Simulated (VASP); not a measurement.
A run of VASP 6.6.1 is set up as follows.

INCAR

```
SYSTEM = CaSe
PREC = Accurate
ENCUT = 520
EDIFF = 1E-7
ISMEAR = -1
SIGMA = 0.052
LREAL = Auto
LASPH = .TRUE.
NELM = 80
ALGO = Normal
ISIF = 2
LWAVE = .FALSE.
LCHARG = .FALSE.
GGA = PE
NBANDS = 78
```

File KPOINTS:

```
Automatic mesh
0
G
  3 3 3
  0 0 0
```

File POSCAR:

```
CaSe
1.0
    8.2633643626      0.0000000000      0.0000000000
   -4.1316821813      7.1562834587      0.0000000000
    0.0000000000      0.0000000000      7.1625031895
Ca Se
8 8
Direct
    0.0160789805      0.0181711639      0.0001693542
    0.0028119181      0.0112537465      0.4920120671
   -0.0051614108      0.4975153682     -0.0069387753
   -0.0211296905      0.4882112370      0.4752126331
    0.4832512598     -0.0064263804      0.0026781140
    0.5134017851      0.0018038693      0.4944447362
    0.5042992296      0.4972938845     -0.0146504647
    0.4857398133      0.5026824358      0.4949958005
    0.1657875323      0.3339435915      0.2510657172
    0.3259749626      0.1665991861      0.7511075189
    0.1524491953      0.8259491165      0.2566672505
    0.3299402220      0.6619638570      0.7527387922
    0.6811246212      0.3276091582      0.2453291752
    0.8456865821      0.1653833316      0.7561197331
    0.6793789051      0.8547323531      0.2599264462
    0.8442990992      0.6760067608      0.7580030132
```

Potentials or basis: VASP PAW PBE potentials, release 64 (Ca_sv, Se).

Command:

```bash
$ cat potpaw_PBE.64/Ca_sv/POTCAR potpaw_PBE.64/Se/POTCAR > POTCAR
$ mpirun -np 1 vasp_std > vasp.out
```

Question: What does it give for the largest force?

Answer: 1.457 eV/Å.

Question: What does it give for the band gap on the k mesh?

Answer: 2.19 eV.

Stress tensor (GPa, compression positive):
```
1.45 0.13 0.13
0.13 1.24 0.23
0.13 0.23 1.60
```

Caveat: the atoms stand as in a frame of molecular dynamics; an odd mesh through Γ misses points on the zone boundary, where band edges can lie; forces of over 1 eV/Å act on the atoms, so gaps and moduli don't describe the material at rest.

The PBE single point behind this (16 atoms in its input) took 6.7 min on one MPI rank of Intel Xeon 6975P-C (Granite Rapids). The host was shared with other jobs.
